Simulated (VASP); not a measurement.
Wanted: the native input for a VASP 6.6.1 run.

```yaml
Task: electric field gradients
Functional: PBEsol
Potentials_or_basis: VASP PAW PBE potentials, release 64 (Ta_pv)
Cutoff: 400 eV
k_mesh: 15 × 15 × 15
Occupations: fermi-dirac, width 0.05 eV
Spin: no spin polarisation
Dipole_correction: no
Further_INCAR_settings: ALGO = Normal; EDIFF = 1e-08; NBANDS = 12
```

The structure of Ta lies in POSCAR:

```
Ta
1.0
   -1.6512800000      1.6512800000      1.6182544000
    1.6512800000     -1.6512800000      1.6182544000
    1.6512800000      1.6512800000     -1.6182544000
Ta
1
Direct
    0.0000000000      0.0000000000      0.0000000000
```

This cell differs from its parent crystal: zz strain of -2 %.

These files were run (other wordings do the same):

INCAR

```
ALGO     = Normal         # electronic algorithm
EDIFF    = 1E-8           # SCF threshold, eV
ENCUT    = 400            # plane-wave cutoff, eV
GGA      = PS             # functional
GGA_COMPAT= False        
ISIF     = 2              # what is computed and relaxed
ISMEAR   = -1             # smearing method
LASPH    = True           # aspherical terms in the spheres
LCHARG   = False          # write CHGCAR
LEFG     = True         
LREAL    = False          # projectors in reciprocal space
LWAVE    = False          # write WAVECAR
NBANDS   = 12             # bands
NELM     = 120            # most SCF steps
PREC     = Accurate       # precision mode
SIGMA    = 0.05           # smearing width, eV
```

KPOINTS

```
k-points
0
Gamma
  15 15 15
```

Potentials or basis: VASP PAW PBE potentials, release 64 (Ta_pv).

Command:

```bash
$ cat potpaw_PBE.64/Ta_pv/POTCAR > POTCAR
$ mpirun -np 1 vasp_std > vasp.out
```

Results of the run:

```yaml
Pressure: 0.2 GPa
Band_gap_on_the_k_mesh: zero (an odd number of electrons rules out a gap without spin polarisation)
Largest_electric_field_gradient_by_atom: Ta -12.2 V/Å²
```

Caveat: the cell differs from its parent crystal (zz strain of -2 %); without QUAD_EFG the Cq values of the log hold for a quadrupole moment of 1 mb, not for the nuclei; the PAW data sets were made with another functional, which shifts forces and pressure a little; spin-orbit coupling is left out, which moves the levels of the heavy elements.

Wall time 22 s on 1 thread of Intel Xeon 8481C, with other jobs on the host, peak memory 0.16 GiB.
